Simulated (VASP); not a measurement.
Runs of VASP 6.6.1 on BaS. The structure is that of space group Fm-3m (No. 225), or close to it. The cells are those of the table. 

```csv
cell,k mesh,gap on the mesh (eV),pressure (GPa)
"a = 4.557 Å, angles 60.0°, 2 atoms",2 × 2 × 2,1.99,1.4
"a = 4.378 Å, angles 60.0°, 2 atoms",3 × 3 × 3,(c),7.3
"a = 4.557 Å, angles 60.0°, 2 atoms",3 × 3 × 3,2.44,0.4
"a = 4.378 Å, angles 60.0°, 2 atoms",2 × 2 × 2,(b),8.8
"a = 4.557 Å, angles 60.0°, 2 atoms",4 × 4 × 4,2.15,0.3
"a = 4.557 Å, angles 60.0°, 2 atoms","1 × 1 × 1, shifted",6.66,(a)
"a = 4.469 Å, angles 60.0°, 2 atoms",4 × 4 × 4,2.04,3.1
"a = 4.378 Å, angles 60.0°, 2 atoms",4 × 4 × 4,1.91,7.0
```

Alike in all rows: task single point; level PBE; potentials or basis VASP PAW PBE potentials, release 64 (Ba_sv, S); no spin polarisation; cutoff (eV) 500; smearing gaussian 0.01 eV.

Task: Fill in the values left out.

Result: (a) -10.4; (b) 1.73; (c) 2.23.

Caveats: all runs use coarse meshes; spin-orbit coupling is left out, which moves the levels of the heavy elements.

A k mesh can miss the band edges, and the runs leave out spin-orbit coupling on Ba.

Timing: 8 timed runs behind this (PBE single point; inputs of 2 atoms) needed 5 to 17 s of wall time each (median 8.4 s), on one MPI rank of Intel Xeon Platinum 8375C (Ice Lake) or Intel Xeon Platinum 8559C (Emerald Rapids). Launch command: `mpirun -np 1 vasp_std > vasp.out`. The hosts were shared with other jobs.
